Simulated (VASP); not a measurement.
The system is CdIn2O4.

```
Cd In O
1.0
     0.00000    4.58300    4.58300
     4.58300    0.00000    4.58300
     4.58300    4.58300    0.00000
Cd In O
2 4 8
Direct
  0.00000 0.00000 0.00000
  0.25000 0.25000 0.25000
  0.62500 0.62500 0.62500
  0.12500 0.62500 0.62500
  0.62500 0.62500 0.12500
  0.62500 0.12500 0.62500
  0.86500 0.86500 0.86500
  0.84500 0.38500 0.38500
  0.86500 0.86500 0.40500
  0.38500 0.84500 0.38500
  0.40500 0.86500 0.86500
  0.38500 0.38500 0.38500
  0.86500 0.40500 0.86500
  0.38500 0.38500 0.84500
```

- Program: VASP 6.6.1
- Task: relaxation of cell and atoms
- Functional: PBE
- Potentials or basis: VASP PAW PBE potentials, release 64 (Cd, In_d, O)
- Cutoff: 600 eV
- k mesh: 4 × 4 × 4
- Occupations: fermi-dirac, width 0.02 eV
- Spin: no spin polarisation

At the start: pressure 6.7 GPa; volume 13.75 Å³/atom.

Task: How do energy, volume and symmetry change on relaxing?

Result: Over 6 steps the energy falls by 26.8 meV/atom and the volume is 14.50 Å³/atom (+5.5 %); space group Fd-3m (No. 227, to 0.1 Å) before and after.

Step by step:
| step | energy change (eV) | largest force (eV/Å) | pressure (GPa) | volume (Å³) |
| --- | --- | --- | --- | --- |
| 1 | 0.0000 | 0.8822 | 6.69 | 192.52 |
| 2 | -0.2942 | 0.2560 | -3.74 | 208.97 |
| 3 | -0.3378 | 0.3928 | -1.30 | 204.34 |
| 4 | -0.3741 | 0.0419 | 0.33 | 202.56 |
| 5 | -0.3747 | 0.0084 | 0.13 | 202.76 |
| 6 | -0.3748 | 0.0012 | -0.03 | 203.05 |

Final structure:
```
Cd In O
1.0
     0.00000    4.66506    4.66506
     4.66506    0.00000    4.66506
     4.66506    4.66506    0.00000
Cd In O
2 4 8
Cartesian
  0.0000 0.0000 0.0000
  2.3325 2.3325 2.3325
  5.8313 5.8313 5.8313
  5.8313 3.4988 3.4988
  3.4988 3.4988 5.8313
  3.4988 5.8313 3.4988
  8.0407 8.0407 8.0407
  3.6220 5.7082 5.7082
  5.9545 5.9545 8.0407
  5.7082 3.6220 5.7082
  8.0407 5.9545 5.9545
  3.6220 3.6220 3.6220
  5.9545 8.0407 5.9545
  5.7082 5.7082 3.6220
```

Run time: the PBE cell relaxation behind this (14 atoms in its input) took 12 min (wall time) on one MPI rank of virtual AMD Turin. Launch command: `mpirun -np 1 vasp_std > vasp.out`. The host was shared with other jobs.
